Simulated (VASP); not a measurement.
A run of VASP 6.6.1 is set up as follows.

The input INCAR:

```
ALGO = Normal
EDIFF = 1E-7
ENCUT = 520
GGA = PE
ISIF = 2
ISMEAR = 0
LASPH = T
LCHARG = F
LREAL = F
LWAVE = F
NBANDS = 34
NELM = 60
PREC = Accurate
SIGMA = 0.1
```

KPOINTS

```
k-points
0
Gamma
  3 3 4
```

The input POSCAR:

```
SiO2
1.0
    5.0939058791      0.0026828431     -0.0131833587
   -2.5446338682      4.4141336207      0.0203296157
   -0.0138603873      0.0171139451      5.5668798619
Si O
3 6
Direct
    0.9965634737      0.5071648269      0.8334722070
    0.4937353589      0.4950962879      0.1665806635
    0.5097873843     -0.0021169671      0.4999563800
    0.7713416940      0.5877539239     -0.0197989474
    0.1883372360      0.4206654069      0.0199103534
    0.8055810720      0.2178985264      0.6596738190
    0.2204990982      0.8027346597      0.6740177831
    0.4224892621      0.1934104066      0.3181625642
    0.5916654208      0.7773929289      0.3480251771
```

Potentials or basis: VASP PAW PBE potentials, release 64 (Si, O).

Run with:

```sh
$ cat potpaw_PBE.64/Si/POTCAR potpaw_PBE.64/O/POTCAR > POTCAR
$ mpirun -np 1 vasp_std > vasp.out
```

(1) Estimate the band gap on the k mesh.

(2) Predict the pressure.

(3) What does it give for the largest force?

## Answers

(1) 5.57 eV, indirect (least direct gap 5.79 eV).

(2) 0.0 GPa.

(3) 0.045 eV/Å.

Caveat: the k points lie up to 0.47 Å⁻¹ apart.

Run time: the PBE single point behind this (9 atoms in its input) took 33 s (wall time) on one MPI rank of Intel Xeon 6975P-C (Granite Rapids). The host was shared, so the time is rough.
